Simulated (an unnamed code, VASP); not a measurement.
# Two plane-wave programs on AlO2

```xyz
6
Lattice="1.4882 -5.4028 0.0000 1.4882 5.4028 0.0000 0.0000 0.0000 3.6466" Properties=species:S:1:pos:R:3 pbc="T T T"
Al    1.4433   -1.7934    2.7968
Al    1.5185    1.8622    0.9168
O     1.5312    4.7253    2.6599
O     1.5484   -4.7429    0.8865
O     1.5208    2.2987    2.7313
O     1.4961   -2.2344    0.9177
```

Change from the starting cell: atoms moved at random, drawn with an rms of 0.05 Å.

Alike in both runs: task single point; functional PBE; k mesh 9 × 9 × 7; occupations fermi-dirac, width 0.05 eV; no spin polarisation.

|  | VASP | unnamed code |
| --- | --- | --- |
| version | VASP 6.6.1 | unnamed code |
| potentials or method | VASP PAW PBE potentials, release 64 (Al, O) | unnamed-code PAW |
| plane-wave cutoff (eV) | 520 | 420 |
| valence electrons in the cell | 30 | 30 |

```tsv
	VASP	unnamed code	unnamed code less VASP
gap on the k mesh at the Fermi level (eV)	none	none	-
pressure (GPa)	1.3	1.4	+0.11
traceless stress, the component that is largest in VASP (GPa)	1.07	1.18	+0.110
rms of the force components (eV/Å)	0.635	0.630	-0.0057
```

Atom by atom the forces differ by 0.008 eV/Å (rms over components). A gap of «none» marks a metal or a gap that the smearing closes. With one functional, cell and mesh, what is left measures potentials, basis and numerics.

Cost of the runs:

|  | VASP | unnamed code |
| --- | --- | --- |
| wall time | not given | 19 s |
| run on | 1 core | 2 threads |
| processor | Intel Xeon Platinum 8559C (Emerald Rapids) | Arm Neoverse V1 |
| launch command | `mpirun -np 1 vasp_std > vasp.out` | `dft run input.yaml --threads 2 --pin off --max-ram 5120MiB --backend cpu --events-out ev --progress --plain --runs-dir out` |

Each run was timed once on a shared host, so it is rough. A time includes anything else that the run computed. The unnamed code was a development build. These times show the scale of the cost.
